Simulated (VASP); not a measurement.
# Li16H (a cell with a defect) in VASP: single point with PBE+D3(BJ)

Aim: the single point of Li16H (a cell with a defect) with PBE+D3(BJ).

Everything below comes from runs of VASP 6.6.1. Logs are shortened: lines on timing, memory, paths and dates and some standing lists are left out, and cuts for length are marked.

## Step 1: The cell of the first run

The cell holds a defect, 17 atoms: a = 6.980 Å, b = 6.980 Å, c = 6.980 Å, α = 90.00°, β = 90.00°, γ = 90.00°.

## Step 2: Single point, PBE+D3(BJ)

Input file INCAR:

```
SYSTEM = Li16H
  ALGO = Normal
  EDIFF = 1E-7
  ENCUT = 520
  GGA = PE
  ISIF = 2
  ISMEAR = -1
  IVDW = 12
  LASPH = .TRUE.
  LCHARG = .FALSE.
  LREAL = Auto
  LWAVE = .FALSE.
  NBANDS = 38
  NELM = 100
  PREC = Accurate
  SIGMA = 0.1
```

Input file KPOINTS:

```
k-points
0
G
  3 3 3
  0 0 0
```

Input file POSCAR:

```
Li16H
1.0
    6.9800000000      0.0000000000      0.0000000000
    0.0000000000      6.9800000000      0.0000000000
    0.0000000000      0.0000000000      6.9800000000
Li H
16 1
Direct
    0.0008581224      0.0182273120      0.0142791515
    0.5005846982     -0.0140004055      0.0031915596
    0.0013298172      0.4979389420     -0.0159054390
    0.0008593605      0.0179979436      0.4860888823
    0.2622400619      0.2604685195      0.2502657849
    0.5012126977      0.5081027740     -0.0069307593
    0.5005553020     -0.0141850711      0.4974952597
    0.7389540661      0.2604473227      0.2502485565
    0.0012689109      0.4973584542      0.5156891046
    0.2451049688      0.7464136558      0.2505184871
    0.2621642309      0.2351532247      0.7503000087
    0.5011720490      0.5079906300      0.5072998033
    0.7561092107      0.7462976011      0.2504954273
    0.7387213763      0.2354977432      0.7502885039
    0.2239047576      0.7488593201      0.7506274315
    0.7758537910      0.7499987232      0.7505569722
    0.9986626489      0.6142296507      0.7495019551
```

Potentials or basis: VASP PAW PBE potentials, release 64 (Li_sv, H).

Run with:

```bash
$ cat potpaw_PBE.64/Li_sv/POTCAR potpaw_PBE.64/H/POTCAR > POTCAR
$ mpirun -np 1 vasp_std > vasp.out
```

OUTCAR:

```text
SYSTEM = Li16H
   EDIFF = 1E-7
   ENCUT = 520
   GGA = PE
   ISIF = 2
   ISMEAR = -1
   IVDW = 12
   LASPH = .TRUE.
   LREAL = Auto
   NELM = 100
   PREC = Accurate
 IVDW          = 12

 ion  position               nearest neighbor table
   1  0.001  0.018  0.014-
   2  0.501  0.986  0.003-
   3  0.001  0.498  0.984-
   4  0.001  0.018  0.486-
   5  0.262  0.260  0.250-
   6  0.501  0.508  0.993-
[... 9 lines left out ...]
  16  0.776  0.750  0.751-
  17  0.999  0.614  0.750-

  LATTYP: Found a simple cubic cell.
 ALAT       =     6.9800000000

  Lattice vectors:

 A1 = (   6.9800000000,   0.0000000000,   0.0000000000)
 A2 = (   0.0000000000,   6.9800000000,   0.0000000000)
 A3 = (   0.0000000000,   0.0000000000,   6.9800000000)

Analysis of symmetry for initial positions (statically):
=====================================================================
 Subroutine PRICEL returns:
 Original cell was already a primitive cell.

 Routine SETGRP: Setting up the symmetry group for a
 simple cubic supercell.

 Subroutine GETGRP returns: Found  1 space group operations
 (whereof  1 operations were pure point group operations)
 out of a pool of 48 trial point group operations.

The static configuration has the point symmetry C_1 .

Analysis of symmetry for dynamics (positions and initial velocities):
=====================================================================
 Subroutine PRICEL returns:
 Original cell was already a primitive cell.

 Routine SETGRP: Setting up the symmetry group for a
 simple cubic supercell.

 Subroutine GETGRP returns: Found  1 space group operations
 (whereof  1 operations were pure point group operations)
 out of a pool of 48 trial point group operations.

The dynamic configuration has the point symmetry C_1 .

 Subroutine INISYM returns: Found  1 space group operations
 (whereof  1 operations are pure point group operations),
 and found     1 'primitive' translations

----------------------------------------------------------------------------------------

                                     Primitive cell

  volume of cell :     340.0684

  direct lattice vectors                    reciprocal lattice vectors
     6.980000000  0.000000000  0.000000000     0.143266476  0.000000000  0.000000000
     0.000000000  6.980000000  0.000000000     0.000000000  0.143266476  0.000000000
     0.000000000  0.000000000  6.980000000     0.000000000  0.000000000  0.143266476

  length of vectors
     6.980000000  6.980000000  6.980000000     0.143266476  0.143266476  0.143266476

  position of ions in fractional coordinates (direct lattice)
     0.000858122  0.018227312  0.014279151
     0.500584698  0.985999595  0.003191560
     0.001329817  0.497938942  0.984094561
     0.000859361  0.017997944  0.486088882
     0.262240062  0.260468520  0.250265785
     0.501212698  0.508102774  0.993069241
[... 9 lines left out ...]
     0.775853791  0.749998723  0.750556972
     0.998662649  0.614229651  0.749501955

  ion indices of the primitive-cell ions
   primitive index   ion index
                 1           1
                 2           2
                 3           3
                 4           4
                 5           5
                 6           6
[... 9 lines left out ...]
                16          16
                17          17

----------------------------------------------------------------------------------------

 KPOINTS: k-points

Automatic generation of k-mesh.
 Grid dimensions read from file:
 generate k-points for:    3    3    3

 Generating k-lattice:

  Cartesian coordinates                     Fractional coordinates (reciprocal lattice)
     0.047755492  0.000000000  0.000000000     0.333333333  0.000000000  0.000000000
     0.000000000  0.047755492  0.000000000     0.000000000  0.333333333  0.000000000
     0.000000000  0.000000000  0.047755492     0.000000000  0.000000000  0.333333333

  Length of vectors
     0.047755492  0.047755492  0.047755492

  Shift w.r.t. Gamma in fractional coordinates (k-lattice)
     0.000000000  0.000000000  0.000000000

 Subroutine IBZKPT returns following result:
 ===========================================

 Found     14 irreducible k-points:

 Following reciprocal coordinates:
            Coordinates               Weight
  0.000000  0.000000  0.000000      1.000000
  0.333333  0.000000  0.000000      2.000000
  0.000000  0.333333  0.000000      2.000000
  0.000000  0.000000  0.333333      2.000000
  0.333333  0.333333  0.000000      2.000000
  0.000000  0.333333  0.333333      2.000000
  0.333333  0.000000  0.333333      2.000000
 -0.333333  0.333333  0.000000      2.000000
 -0.333333  0.000000  0.333333      2.000000
  0.000000 -0.333333  0.333333      2.000000
  0.333333  0.333333  0.333333      2.000000
 -0.333333  0.333333  0.333333      2.000000
 -0.333333 -0.333333  0.333333      2.000000
  0.333333 -0.333333  0.333333      2.000000
   k-points           NKPTS =     14   k-points in BZ     NKDIM =     14   number of bands    NBANDS=     38
   number of dos      NEDOS =    301   number of ions     NIONS =     17
   total plane-waves  NPLWV = 157464
   dimension x,y,z NGX =    54 NGY =   54 NGZ =   54
   dimension x,y,z NGXF=   108 NGYF=  108 NGZF=  108
   ions per type =              16   1
   NGX,Y,Z   is equivalent  to a cutoff of  12.86, 12.86, 12.86 a.u.
   NGXF,Y,Z  is equivalent  to a cutoff of  25.72, 25.72, 25.72 a.u.
 SYSTEM =  Li16H
   PREC   = accura    normal or accurate (medium, high low for compatibility)
   ISTART =      0    job   : 0-new  1-cont  2-samecut
   ICHARG =      2    charge: 1-file 2-atom 10-const
   ISPIN  =      1    spin polarized calculation?
   LNONCOLLINEAR =      F non collinear calculations
   LSORBIT =      F    spin-orbit coupling
   LASPH  =      T    aspherical Exc in radial PAW
   ENCUT  =  520.0 eV  38.22 Ry    6.18 a.u.  12.98 12.98 12.98*2*pi/ulx,y,z
   NELM   =    100;   NELMIN=  2; NELMDL= -5     # of ELM steps
   EDIFF  = 0.1E-06   stopping-criterion for ELM
   LREAL  =      T    real-space projection
   EDIFFG = 0.1E-05   stopping-criterion for IOM
   NSW    =      0    number of steps for IOM
   IBRION =     -1    ionic relax: 0-MD 1-quasi-New 2-CG
   NFREE  =      0    steps in history (QN), initial steepest desc. (CG)
   ISIF   =      2    stress and relaxation
   ISYM   =      2    0-nonsym 1-usesym 2-fastsym
   POTIM  = 0.5000    time-step for ionic-motion
   TEBEG  =    0.0;   TEEND  =   0.0 temperature during run
   PSTRESS=    0.0 pullay stress
   NELECT =      49.0000    total number of electrons
   NUPDOWN=      -1.0000    fix difference up-down
   EMIN   =  10.00;   EMAX   =-10.00  energy-range for DOS
   EFERMI =   0.00;   METHOD = LEGACY
   ISMEAR =    -1;   SIGMA  =   0.10  broadening in eV -4-tet -1-fermi 0-gaus
   EFERMI_NEDOS =   21; number of points for ismear=-14 and -15
   IALGO  =     38    algorithm
   IMIX   =      4    mixing-type and parameters
     AMIX     =   0.40;   BMIX     =  1.00
     AMIX_MAG =   1.60;   BMIX_MAG =  1.00
  volume/ion in A,a.u.               =      20.00       134.99
  Fermi-wavevector in a.u.,A,eV,Ry     =   0.858258  1.621873 10.022155  0.736608
  Thomas-Fermi vector in A             =   1.975436
   LORBIT       =      0    0 simple, 1 ext, 2 COOP (PROOUT), +10 PAW based schemes
   GGA     = PE    functional components
   LHFCALC =     F    Hartree Fock is set to
   AEXX    =    0.0000 exact exchange contribution
   IVDW    =    12    specifies the selected vdW correction
   LEPSILON=     F    determine dielectric tensor
   LRPA    =     F    only Hartree local field effects (RPA)
 non-spin polarized calculation
  energy-cutoff  :      520.00
  volume of cell :      340.07
 maximum number of plane-waves:      9180
 NGX is ok and might be reduce to    54

 number of electron      48.9999985 magnetization

 Free energy of the ion-electron system (eV)
  ---------------------------------------------------
  ext. energy  EPLUGINS =         0.00000000
  ---------------------------------------------------
  free energy    TOTEN  =       -34.38577183 eV

  energy without entropy =      -34.10689616  energy(sigma->0) =      -34.24633399

 E-fermi :   0.4876     XC(G=0):  -6.9653

 val. band max:        0.4740533799   @ k =   0.3333   0.3333   0.0000
 cond. band min:       0.4909235753   @ k =   0.0000   0.3333   0.3333
 fundamental gap:      0.0168701953
 Fermi energy:         0.4876076279

 k-point     1 :       0.0000    0.0000    0.0000
  band No.  band energies     occupation
      1     -46.1625      2.00000
      2     -46.1584      2.00000
      3     -46.1260      2.00000
      4     -46.1239      2.00000
      5     -46.0742      2.00000
      6     -46.0716      2.00000
[... 28 lines left out ...]
     35       3.5931      0.00000
     36       3.7799      0.00000

 k-point     2 :       0.3333    0.0000    0.0000
  band No.  band energies     occupation
      1     -46.1623      2.00000
      2     -46.1586      2.00000
      3     -46.1260      2.00000
      4     -46.1239      2.00000
      5     -46.0741      2.00000
      6     -46.0716      2.00000
[... 28 lines left out ...]
     35       3.7656      0.00000
     36       3.7698      0.00000

 k-point     3 :       0.0000    0.3333    0.0000
  band No.  band energies     occupation
      1     -46.1625      2.00000
      2     -46.1584      2.00000
      3     -46.1260      2.00000
      4     -46.1239      2.00000
      5     -46.0741      2.00000
      6     -46.0716      2.00000
[... 28 lines left out ...]
     35       3.7493      0.00000
     36       3.7507      0.00000
[... 352 lines left out ...]
 k-point    13 :      -0.3333   -0.3333    0.3333
  band No.  band energies     occupation
      1     -46.1623      2.00000
      2     -46.1586      2.00000
      3     -46.1260      2.00000
      4     -46.1239      2.00000
      5     -46.0736      2.00000
      6     -46.0722      2.00000
[... 28 lines left out ...]
     35       3.6736      0.00000
     36       3.8108      0.00000

 k-point    14 :       0.3333   -0.3333    0.3333
  band No.  band energies     occupation
      1     -46.1623      2.00000
      2     -46.1586      2.00000
      3     -46.1260      2.00000
      4     -46.1239      2.00000
      5     -46.0736      2.00000
      6     -46.0722      2.00000
[... 28 lines left out ...]
     35       3.6730      0.00000
     36       3.8119      0.00000
 [bands above 36 left out]

------------------------ aborting loop because EDIFF is reached ----------------------------------------

 Edisp (eV)   -2.66107

 E8    (eV) :    -1.1000

  FORCE on cell =-STRESS in cart. coord.  units (eV):
  Direction    XX          YY          ZZ          XY          YZ          ZX
  --------------------------------------------------------------------------------------
  -------------------------------------------------------------------------------------
  Total      -3.93577    -4.10961    -3.99397    -0.00717    -0.00047    -0.00288
  in kB     -18.54276   -19.36176   -18.81693    -0.03380    -0.00223    -0.01358
  external pressure =      -18.91 kB  Pullay stress =        0.00 kB

 VOLUME and BASIS-vectors are now :
 -----------------------------------------------------------------------------
  energy-cutoff  :      520.00
  volume of cell :      340.07
      direct lattice vectors                 reciprocal lattice vectors
     6.980000000  0.000000000  0.000000000     0.143266476  0.000000000  0.000000000
     0.000000000  6.980000000  0.000000000     0.000000000  0.143266476  0.000000000
     0.000000000  0.000000000  6.980000000     0.000000000  0.000000000  0.143266476

 POSITION                                       TOTAL-FORCE (eV/Angst)
 -----------------------------------------------------------------------------------
      0.00599      0.12723      0.09967        -0.003846     -0.001819      0.007191
      3.49408      6.88228      0.02228        -0.002620     -0.003336      0.001858
      0.00928      3.47561      6.86898        -0.012023      0.000861     -0.006319
      0.00600      0.12563      3.39290        -0.003932     -0.000485     -0.003460
      1.83044      1.81807      1.74686         0.003015      0.005665     -0.002288
      3.49846      3.54656      6.93162        -0.009364     -0.003419      0.006408
[... 9 lines left out ...]
      5.41546      5.23499      5.23889         0.004131     -0.001282     -0.003238
      6.97067      4.28732      5.23152         0.024146     -0.001595      0.008532
 -----------------------------------------------------------------------------------
    total drift:                               -0.017402      0.006106      0.003867

  FREE ENERGIE OF THE ION-ELECTRON SYSTEM (eV)
  ---------------------------------------------------
  free  energy   TOTEN  =       -37.0468429745 eV

  energy  without entropy=      -36.7679673035  energy(sigma->0) =      -36.90740514
```

Wall time 3.9 min (1 thread of AMD EPYC 7R13 (Zen 3), shared host); peak memory 0.37 GiB.

Results:

* Free energy: -37.0468 eV
* Largest force: 0.026 eV/Å
* Band gap on the k mesh: zero (an odd number of electrons rules out a gap without spin polarisation)
* Dispersion energy per atom: -0.157 eV

Forces in eV/Å, atoms in the order of the input:
```
Li  -0.004 -0.002  0.007
Li  -0.003 -0.003  0.002
Li  -0.012  0.001 -0.006
Li  -0.004  0.000 -0.003
Li   0.003  0.006 -0.002
Li  -0.009 -0.003  0.006
Li  -0.002 -0.002 -0.001
Li   0.003  0.001 -0.001
Li  -0.012  0.006  0.010
Li   0.002 -0.002 -0.003
Li   0.004  0.004 -0.001
Li  -0.011 -0.004 -0.002
Li   0.006 -0.001 -0.004
Li   0.008  0.002 -0.002
Li   0.002  0.001 -0.006
Li   0.004 -0.001 -0.003
H    0.024 -0.002  0.009
```

Levels at points of the mesh, in eV from the Fermi level:
| k point | band 20 | band 21 | band 22 | band 23 | band 24 | band 25 | band 26 | band 27 | band 28 | band 29 |
| --- | --- | --- | --- | --- | --- | --- | --- | --- | --- | --- |
| (0.00, 0.00, 0.00) | -1.11 | -1.11 | -1.09 | -1.04 | -0.31 | 0.27 | 0.29 | 0.29 | 0.30 | 0.31 |

Caveat: the cutoff is under 1.25 times the usual one of these potentials, so pressure, stress and relaxed cells hold a basis-set (Pulay) error.
